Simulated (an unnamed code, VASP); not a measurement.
**Two plane-wave programs on CdS**

```
CELL_PARAMETERS angstrom
4.19250 0.00000 0.00000
-2.09625 3.63081 0.00000
0.00000 0.00000 30.77777
ATOMIC_POSITIONS crystal
Cd 0.00000 0.00000 0.00001
Cd 0.33333 0.66667 0.11108
Cd 0.00000 0.00000 0.22211
Cd 0.66667 0.33333 0.33326
Cd 0.33333 0.66667 0.44444
Cd 0.66667 0.33333 0.55546
Cd 0.00000 0.00000 0.66666
Cd 0.66667 0.33333 0.77767
Cd 0.33333 0.66667 0.88883
S 0.00000 0.00000 0.08344
S 0.33333 0.66667 0.19452
S 0.00000 0.00000 0.30556
S 0.66667 0.33333 0.41670
S 0.33333 0.66667 0.52787
S 0.66667 0.33333 0.63891
S 0.00000 0.00000 0.75009
S 0.66667 0.33333 0.86113
S 0.33333 0.66667 0.97227
```

Alike in both runs: functional PBE; k mesh 12 × 12 × 1; occupations gaussian, width 0.02 eV; no spin polarisation.

The unnamed code relaxed the structure, and its values are those at the end. VASP's run is a single point on that final structure, the one shown.

```csv
,VASP,unnamed code
version,VASP 6.6.1,unnamed code
potentials or method,"VASP PAW PBE potentials, release 64 (Cd, S)","scalar-relativistic, plane waves, PAW"
plane-wave cutoff (eV),520,420
valence electrons in the cell,162,234
```

|  | VASP | unnamed code | unnamed code less VASP |
| --- | --- | --- | --- |
| gap on the k mesh at the Fermi level (eV) | 1.07 | 1.07 | -0.002 |
| least direct gap on the mesh (eV) | 1.07 | 1.07 | -0.002 |
| pressure (GPa) | 0.3 | 0.0 | -0.30 |

VASP's potentials hold 162 valence electrons a cell and the unnamed code's 234, so a difference there can come from the potentials and not from the codes.

Run times:

- unnamed code: 18 min of wall time on 1 thread of an Arm Neoverse N1, started by `dft run input.yaml --threads 1 --pin off --max-ram 2560MiB --backend cpu --events-out ev --progress --plain --runs-dir out`.

Each time is that of a single run on a shared host, so it is rough. The unnamed code's time covers its whole relaxation, of 4 steps. The unnamed code was a development build.
